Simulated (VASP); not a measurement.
## Li2AlO2: single point with PBE

Li2AlO2:

```
Li Al O
1.0
     3.87506    0.00000    0.00000
     0.00000    2.60927    2.76406
     0.00000   -2.60927    2.76406
Li Al O
2 1 2
Direct
  0.00000 0.24725 0.24725
  0.50000 0.01348 0.01348
  0.50000 0.55445 0.55445
  0.50000 0.04559 0.52179
  0.50000 0.52179 0.04559
```

The cell was generated, and may not be a known phase.

* Program: VASP 6.6.1
* Task: single point
* Functional: PBE
* Potentials or basis: VASP PAW PBE potentials, release 64 (Li_sv, Al, O)
* Cutoff: 750 eV
* k mesh: 5 × 4 × 4
* Occupations: gaussian, width 0.2 eV
* Spin: no spin polarisation
* Dipole correction: no
* Further INCAR settings: ALGO = Normal; EDIFF = 1e-06; NBANDS = 18

```yaml
Pressure: 0.0 GPa
Largest_force: 0.024 eV/Å
Band_gap_on_the_k_mesh: zero (an odd number of electrons rules out a gap without spin polarisation)
```

Forces on the atoms (eV/Å):
```
Li   0.000  0.000 -0.015
Li   0.000  0.000  0.015
Al   0.000  0.000  0.010
O    0.000  0.023 -0.005
O    0.000 -0.023 -0.005
```

Stress tensor (GPa, compression positive):
```
 0.41  0.00  0.00
 0.00 -0.19  0.00
 0.00  0.00 -0.12
```

Levels at points of the mesh, in eV from the Fermi level:
```tsv
k point	band 7	band 8	band 9	band 10	band 11	band 12	band 13	band 14	band 15	band 16
(0.00, 0.00, 0.00)	-5.86	-4.35	-3.60	-3.52	-2.30	3.17	6.11	7.38	7.99	8.22
(0.00, 0.50, 0.00)	-5.38	-4.95	-4.70	-4.50	-0.16	2.22	4.98	6.72	6.75	8.19
(0.00, 0.50, 0.50)	-4.73	-4.42	-4.31	-2.72	1.17	2.65	3.46	3.69	5.55	5.58
```

It took 27 s on 1 thread of Intel Xeon 8481C, with other jobs on the host, peak memory 0.21 GiB.

Caveat: the k points lie up to 0.41 Å⁻¹ apart, too coarse for converged energies and pressures of a metal.
